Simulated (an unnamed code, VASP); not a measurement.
# Two plane-wave programs on In

```
In
1.0
    -1.71774    1.71774    2.28038
     1.71774   -1.71774    2.28038
     1.67248    1.67248   -2.28038
In
1
Direct
  0.00000 0.00000 0.00000
```

Change from the starting cell: engineering shear strain xy -0.0267, normal strain along z -0.0467.

Alike in both runs: task single point; functional PBE; k mesh 18 × 18 × 18; occupations gaussian, width 0.15 eV; no spin polarisation.

|  | VASP | unnamed code |
| --- | --- | --- |
| version | VASP 6.6.1 | unnamed code |
| potentials or method | VASP PAW PBE potentials, release 64 (In_d) | scalar-relativistic, plane waves, PAW |
| plane-wave cutoff (eV) | 520 | 420 |
| valence electrons in the cell | 13 | 13 |

|  | VASP | unnamed code | unnamed code less VASP |
| --- | --- | --- | --- |
| gap on the k mesh at the Fermi level (eV) | none | none | - |
| pressure (GPa) | 1.8 | 1.9 | +0.07 |

A gap of «none» marks a metal or a gap that the smearing closes. The functional is the same, so the differences come from potentials, cutoffs and numerics.

Run times:

|  | VASP | unnamed code |
| --- | --- | --- |
| wall time | not given | 15 s |
| run on | 1 core | 1 thread |
| processor | Intel Xeon Platinum 8488C (Sapphire Rapids) | Arm Neoverse V1 |
| launch command | `mpirun -np 1 vasp_std > vasp.out` | `dft run input.yaml --threads 1 --pin off --max-ram 2048MiB --backend cpu --events-out ev --progress --plain --runs-dir out` |

Each run was timed once on a shared host, so it is rough. A time includes anything else that the run computed. The unnamed code was a development build.
